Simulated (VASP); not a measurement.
A run of VASP 6.6.1:

The input INCAR:

```
PREC = Accurate
ENCUT = 520
EDIFF = 1E-8
ISMEAR = -1
SIGMA = 0.08
LREAL = False
LASPH = True
NELM = 120
ALGO = Normal
ISIF = 2
LWAVE = False
LCHARG = False
GGA = PE
LEFG = True
NBANDS = 15
GGA_COMPAT = False
```

The input KPOINTS:

```
Automatic mesh
0
Gamma
  12 12 12
```

POSCAR

```
YN
1.0
    0.0000000000      2.6126643008      2.6126643008
    2.6126643008      0.0000000000      2.6126643008
    2.6126643008      2.6126643008      0.0000000000
Y N
1 1
Direct
    0.0000000000      0.0000000000      0.0000000000
    0.2500000000      0.2500000000      0.2500000000
```

Potentials or basis: VASP PAW PBE potentials, release 64 (Y_sv, N).

Run with:

```sh
$ cat potpaw_PBE.64/Y_sv/POTCAR potpaw_PBE.64/N/POTCAR > POTCAR
$ mpirun -np 1 vasp_std > vasp.out
```

Hardware: 1 thread of Intel(R) Xeon(R) Platinum 8488C (Sapphire Rapids), with other jobs on the host.

Question: How long does it take, and how much memory?

Answer: Wall time 34 s on 1 thread of Intel(R) Xeon(R) Platinum 8488C (Sapphire Rapids), on a shared host, peak memory 0.2 GiB. Counts: scf iterations 17, k points 72.
